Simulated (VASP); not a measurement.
# FePtRh (P4/nmm) in VASP: a series of runs, part 2 of 2

VASP 6.6.1.

## 3. Relaxation of cell and atoms, LDA

File INCAR:

```
SYSTEM = FePtRh
PREC = Accurate
ENCUT = 600
EDIFF = 1E-7
ISMEAR = 0
SIGMA = 0.0112
LREAL = .False.
LASPH = .True.
NELM = 60
ALGO = Normal
ISIF = 3
LWAVE = .False.
LCHARG = .False.
IBRION = 2
NSW = 60
EDIFFG = -0.01
```

File KPOINTS:

```
Automatic mesh
0
Gamma
  5 5 3
  0.5 0.5 0.5
```

File POSCAR:

```
FePtRh
1.0
    3.4362580000      0.0000000000      0.0000000000
    0.0000000000      3.4362580000      0.0000000000
    0.0000000000      0.0000000000      5.9385090000
Pt Rh Fe
2 2 2
Direct
    0.0000000000      0.0000000000      0.0000000000
    0.5000000000      0.5000000000      0.0000000000
    0.0000000000      0.5000000000      0.7500000000
    0.5000000000      0.0000000000      0.2500000000
    0.0000000000      0.5000000000      0.3570000000
    0.5000000000      0.0000000000      0.6430000000
```

Potentials or basis: VASP PAW LDA potentials, release 64 (Pt, Rh_pv, Fe).

On the command line:

```sh
> cat potpaw_LDA.64/Pt/POTCAR potpaw_LDA.64/Rh_pv/POTCAR potpaw_LDA.64/Fe/POTCAR > POTCAR
> mpirun -np 1 vasp_std > vasp.out
```

OUTCAR:

```text
SYSTEM = FePtRh
   PREC = Accurate
   ENCUT = 600
   EDIFF = 1E-7
   ISMEAR = 0
   LREAL = .False.
   LASPH = .True.
   NELM = 60
   ISIF = 3
   IBRION = 2
   NSW = 60
   EDIFFG = -0.01

 ion  position               nearest neighbor table
   1  0.000  0.000  0.000-   3 2.27   4 2.27   3 2.27   4 2.27   2 2.43   2 2.43   2 2.43   2 2.43
                             5 2.73   6 2.73   6 2.73   5 2.73
   2  0.500  0.500  0.000-   3 2.27   4 2.27   4 2.27   3 2.27   1 2.43   1 2.43   1 2.43   1 2.43
                             5 2.73   6 2.73   5 2.73   6 2.73
   3  0.000  0.500  0.750-   1 2.27   2 2.27   1 2.27   2 2.27   5 2.33   6 2.51   6 2.51   6 2.51
                             6 2.51
   4  0.500  0.000  0.250-   1 2.27   2 2.27   2 2.27   1 2.27   6 2.33   5 2.51   5 2.51   5 2.51
                             5 2.51
   5  0.000  0.500  0.357-   3 2.33   4 2.51   4 2.51   4 2.51   4 2.51   1 2.73   2 2.73   2 2.73
                             1 2.73   6 2.96   6 2.96   6 2.96   6 2.96
   6  0.500  0.000  0.643-   4 2.33   3 2.51   3 2.51   3 2.51   3 2.51   1 2.73   1 2.73   2 2.73
                             2 2.73   5 2.96   5 2.96   5 2.96   5 2.96

  LATTYP: Found a simple tetragonal cell.
 ALAT       =     3.4362580000
 C/A-ratio  =     1.7281906655

  Lattice vectors:

 A1 = (   3.4362580000,   0.0000000000,   0.0000000000)
 A2 = (   0.0000000000,   3.4362580000,   0.0000000000)
 A3 = (   0.0000000000,   0.0000000000,   5.9385090000)

Analysis of symmetry for initial positions (statically):
=====================================================================
 Subroutine PRICEL returns:
 Original cell was already a primitive cell.

 Routine SETGRP: Setting up the symmetry group for a
 simple tetragonal supercell.

 Subroutine GETGRP returns: Found 16 space group operations
 (whereof  8 operations were pure point group operations)
 out of a pool of 16 trial point group operations.

The static configuration has the point symmetry D_2d.
 The point group associated with its full space group is D_4h.

Analysis of symmetry for dynamics (positions and initial velocities):
=====================================================================
 Subroutine PRICEL returns:
 Original cell was already a primitive cell.

 Routine SETGRP: Setting up the symmetry group for a
 simple tetragonal supercell.

 Subroutine GETGRP returns: Found 16 space group operations
 (whereof  8 operations were pure point group operations)
 out of a pool of 16 trial point group operations.

The dynamic configuration has the point symmetry D_2d.
 The point group associated with its full space group is D_4h.

 Subroutine INISYM returns: Found 16 space group operations
 (whereof  8 operations are pure point group operations),
 and found     1 'primitive' translations

----------------------------------------------------------------------------------------

                                     Primitive cell

  volume of cell :      70.1211

  direct lattice vectors                    reciprocal lattice vectors
     3.436258000  0.000000000  0.000000000     0.291014237  0.000000000  0.000000000
     0.000000000  3.436258000  0.000000000     0.000000000  0.291014237  0.000000000
     0.000000000  0.000000000  5.938509000     0.000000000  0.000000000  0.168392437

  length of vectors
     3.436258000  3.436258000  5.938509000     0.291014237  0.291014237  0.168392437

  position of ions in fractional coordinates (direct lattice)
     0.000000000  0.000000000  0.000000000
     0.500000000  0.500000000  0.000000000
     0.000000000  0.500000000  0.750000000
     0.500000000  0.000000000  0.250000000
[... 41 lines left out ...]
  0.300000  0.100000  0.166667     16.000000
  0.500000  0.100000  0.166667      8.000000
  0.300000  0.300000  0.166667      8.000000
  0.500000  0.300000  0.166667      8.000000
  0.500000  0.500000  0.166667      2.000000
  0.100000  0.100000  0.500000      4.000000
  0.300000  0.100000  0.500000      8.000000
  0.500000  0.100000  0.500000      4.000000
  0.300000  0.300000  0.500000      4.000000
  0.500000  0.300000  0.500000      4.000000
  0.500000  0.500000  0.500000      1.000000
   k-points           NKPTS =     12   k-points in BZ     NKDIM =     12   number of bands    NBANDS=     39
   number of dos      NEDOS =    301   number of ions     NIONS =      6
   total plane-waves  NPLWV =  37632
   dimension x,y,z NGX =    28 NGY =   28 NGZ =   48
   dimension x,y,z NGXF=    56 NGYF=   56 NGZF=   96
   ions per type =               2   2   2
   NGX,Y,Z   is equivalent  to a cutoff of  13.55, 13.55, 13.44 a.u.
   NGXF,Y,Z  is equivalent  to a cutoff of  27.09, 27.09, 26.87 a.u.
 SYSTEM =  FePtRh
   PREC   = accura    normal or accurate (medium, high low for compatibility)
   ISTART =      0    job   : 0-new  1-cont  2-samecut
   ICHARG =      2    charge: 1-file 2-atom 10-const
   ISPIN  =      1    spin polarized calculation?
   LNONCOLLINEAR =      F non collinear calculations
   LSORBIT =      F    spin-orbit coupling
   LASPH  =      T    aspherical Exc in radial PAW
   ENCUT  =  600.0 eV  44.10 Ry    6.64 a.u.   6.86  6.86 11.86*2*pi/ulx,y,z
   NELM   =     60;   NELMIN=  2; NELMDL= -5     # of ELM steps
   EDIFF  = 0.1E-06   stopping-criterion for ELM
   LREAL  =      F    real-space projection
   EDIFFG = -.1E-01   stopping-criterion for IOM
   NSW    =     60    number of steps for IOM
   IBRION =      2    ionic relax: 0-MD 1-quasi-New 2-CG
   NFREE  =      1    steps in history (QN), initial steepest desc. (CG)
   ISIF   =      3    stress and relaxation
   ISYM   =      2    0-nonsym 1-usesym 2-fastsym
   POTIM  = 0.5000    time-step for ionic-motion
   TEBEG  =    0.0;   TEEND  =   0.0 temperature during run
   PSTRESS=    0.0 pullay stress
   NELECT =      66.0000    total number of electrons
   NUPDOWN=      -1.0000    fix difference up-down
   EMIN   =  10.00;   EMAX   =-10.00  energy-range for DOS
   EFERMI =   0.00;   METHOD = LEGACY
   ISMEAR =     0;   SIGMA  =   0.01  broadening in eV -4-tet -1-fermi 0-gaus
   EFERMI_NEDOS =   21; number of points for ismear=-14 and -15
   IALGO  =     38    algorithm
   IMIX   =      4    mixing-type and parameters
     AMIX     =   0.40;   BMIX     =  1.00
     AMIX_MAG =   1.60;   BMIX_MAG =  1.00
  volume/ion in A,a.u.               =      11.69        78.87
  Fermi-wavevector in a.u.,A,eV,Ry     =   1.604377  3.031833 35.021755  2.574026
  Thomas-Fermi vector in A             =   2.700892
   LORBIT       =      0    0 simple, 1 ext, 2 COOP (PROOUT), +10 PAW based schemes
   GGA     = CA    functional components
   LHFCALC =     F    Hartree Fock is set to
   AEXX    =    0.0000 exact exchange contribution
   IVDW    =     0    specifies the selected vdW correction
   LEPSILON=     F    determine dielectric tensor
   LRPA    =     F    only Hartree local field effects (RPA)
 conjugate gradient relaxation of ions
 non-spin polarized calculation
 Gauss-broadening in eV      SIGMA  =   0.01
  energy-cutoff  :      600.00
  volume of cell :       70.12
 maximum number of plane-waves:      2392
 NGX is ok and might be reduce to    28
   NGX = 13   NGY = 13   NGZ = 23

--------------------------------------- Ionic step        1  -------------------------------------------

 number of electron      66.0000003 magnetization

 Free energy of the ion-electron system (eV)
  ---------------------------------------------------
  ext. energy  EPLUGINS =         0.00000000
  ---------------------------------------------------
  free energy    TOTEN  =       -40.48894139 eV

  energy without entropy =      -40.48803140  energy(sigma->0) =      -40.48848640

------------------------ aborting loop because EDIFF is reached ----------------------------------------

  FORCE on cell =-STRESS in cart. coord.  units (eV):
  Direction    XX          YY          ZZ          XY          YZ          ZX
  --------------------------------------------------------------------------------------
  -------------------------------------------------------------------------------------
  Total       45.1619667     45.1619667     44.3615989      0.0000000      0.0000000     -0.0000000
  in kB     1031.8925610   1031.8925610   1013.6051919      0.0000000      0.0000000     -0.0000000
  external PRESSURE =    1025.7967713 kB  Pullay stress =       0.0000000 kB
[... 1637 lines left out ...]
     38      10.6634      0.00000
     39      12.4658      0.00000

[... ionic steps 4 to 30 ...]

--------------------------------------- Ionic step       31  -------------------------------------------

 number of electron      65.9999986 magnetization

------------------------ aborting loop because EDIFF is reached ----------------------------------------
[... 75 lines left out ...]
--------------------------------------- Ionic step       33  -------------------------------------------

 number of electron      65.9999986 magnetization

 Free energy of the ion-electron system (eV)
  ---------------------------------------------------
  ext. energy  EPLUGINS =         0.00000000
  ---------------------------------------------------
  free energy    TOTEN  =       -48.87313395 eV

  energy without entropy =      -48.87216499  energy(sigma->0) =      -48.87264947

 E-fermi :   9.9430     XC(G=0): -13.7452

 val. band max:        9.9328551798   @ k =   0.3000   0.3000   0.1667
 cond. band min:       9.9514042491   @ k =   0.5000   0.5000   0.1667
 fundamental gap:      0.0185490693
 Fermi energy:         9.9430487075
[... 535 lines left out ...]
  FREE ENERGIE OF THE ION-ELECTRON SYSTEM (eV)
  ---------------------------------------------------
  free  energy   TOTEN  =       -48.8731339498 eV

  energy  without entropy=      -48.8721649923  energy(sigma->0) =      -48.87264947

 reached required accuracy - stopping structural energy minimisation
```

It took 36 min on 1 thread of Intel Xeon 8259CL, shared host; peak memory 0.2 GiB.

Results:

| Property | Result |
| --- | --- |
| Free energy | -48.8731 eV |
| Relaxed volume | 13.44 Å³/atom |
| Relaxed cell | a = 3.664 Å, b = 3.664 Å, c = 6.008 Å, α = 90.00°, β = 90.00°, γ = 90.00° |
| Space group after relaxing (to 0.1 Å) | P4/nmm (No. 129) |
| Pressure after relaxing | 0.0 GPa |
| Largest force after relaxing | 0.008 eV/Å |
| Band gap on the k mesh | zero (bands 33 and 34 overlap by 0.49 eV) |

Forces on the atoms (eV/Å):
```
Pt   0.000  0.000  0.000
Pt   0.000  0.000  0.000
Rh   0.000  0.000  0.000
Rh   0.000  0.000  0.000
Fe   0.000  0.000 -0.008
Fe   0.000  0.000  0.008
```

Final structure:
```cif
data_structure
_symmetry_space_group_name_H-M 'P 1'
_symmetry_Int_Tables_number 1
_cell_length_a 3.6643
_cell_length_b 3.6643
_cell_length_c 6.0075
_cell_angle_alpha 90.000
_cell_angle_beta 90.000
_cell_angle_gamma 90.000
_cell_volume 80.66
loop_
_atom_site_label
_atom_site_type_symbol
_atom_site_fract_x
_atom_site_fract_y
_atom_site_fract_z
_atom_site_occupancy
Pt1 Pt 0.00000 0.00000 0.00000 1
Pt2 Pt 0.50000 0.50000 0.00000 1
Rh1 Rh 0.00000 0.50000 0.66513 1
Rh2 Rh 0.50000 0.00000 0.33487 1
Fe1 Fe 0.00000 0.50000 0.29565 1
Fe2 Fe 0.50000 0.00000 0.70435 1
```

Caveat: the k points lie up to 0.35 Å⁻¹ apart in the final cell; the volume moved by over 15 % at a fixed basis, so the end points are rough; spin-orbit coupling is left out, which moves the levels of the heavy elements; the run has no spin polarisation.
